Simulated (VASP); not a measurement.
Li: single point with PBE

The system is Li.

```
CELL_PARAMETERS angstrom
0.00000 3.86465 3.86465
3.86465 0.00000 3.86465
3.86465 3.86465 0.00000
ATOMIC_POSITIONS crystal
Li 0.50000 0.50000 0.50000
```

```yaml
Program: VASP 6.6.1
Task: single point
Functional: PBE
Potentials_or_basis: VASP PAW PBE potentials, release 64 (Li_sv)
Cutoff: 650 eV
k_mesh: 6 × 6 × 6
Occupations: gaussian, width 0.1 eV
Spin: no spin polarisation
```

```json
{"Pressure": "-1.2 GPa", "Band gap on the k mesh": "zero (an odd number of electrons rules out a gap without spin polarisation)"}
```

Levels at points of the mesh, in eV from the Fermi level:
```
           k point  band 1  band 2  band 3  band 4  band 5  band 6  band 7
(0.00, 0.00, 0.00)  -49.30   -1.32    4.06    4.06    4.06    6.40    6.40
(0.50, 0.00, 0.00)  -49.30    0.23    0.56    3.66    3.66    5.55    5.97
(0.50, 0.50, 0.00)  -49.30    0.89    0.93    2.74    2.74    3.95    4.14
```

Wall time 45 s on 1 thread of Intel Xeon 8259CL, on a shared host, peak memory 0.3 GiB.
